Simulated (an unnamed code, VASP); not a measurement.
# One calculation of ZnSe, two programs

```xyz
2
Lattice="0.0000 2.8250 2.8250 2.8250 0.0000 2.8250 2.8250 2.8250 0.0000" Properties=species:S:1:pos:R:3 pbc="T T T"
Zn    0.0000    0.0000    0.0000
Se    1.4125    1.4125    1.4125
```

Alike in both runs: task single point; functional r2SCAN; dispersion rVV10; k mesh 6 × 6 × 6; occupations gaussian, width 0.1 eV; no spin polarisation.

|  | VASP | unnamed code |
| --- | --- | --- |
| version | VASP 6.6.1 | unnamed code |
| potentials or method | VASP PAW PBE potentials, release 64 (Zn, Se) | scalar-relativistic, plane waves, PAW |
| plane-wave cutoff (eV) | 550 | 500 |
| valence electrons in the cell | 18 | 28 |

```tsv
	VASP	unnamed code	unnamed code less VASP
gap on the k mesh at the Fermi level (eV)	1.86	1.85	-0.009
least direct gap on the mesh (eV)	1.86	1.85	-0.009
pressure (GPa)	-0.1	-0.3	-0.22
```

VASP's potentials were made for PBE, not for r2SCAN. VASP's potentials hold 18 valence electrons a cell and the unnamed code's 28, so a difference there can come from the potentials and not from the codes.

Cost of the runs:

|  | VASP | unnamed code |
| --- | --- | --- |
| wall time | not given | 2.2 s |
| run on | 1 core | 4 threads |
| processor | Intel Xeon 8259CL | Intel Xeon 6975P-C (Granite Rapids) |
| launch command | `mpirun -np 1 vasp_std > vasp.out` | `dft run input.yaml --threads 4 --pin off --max-ram 12288MiB --backend cpu --events-out ev --progress --plain --runs-dir out` |

Each run was timed once on a shared host, so it is rough. A run may also have computed things that aren't shown. The unnamed code was a development build. These times show the scale of the cost.
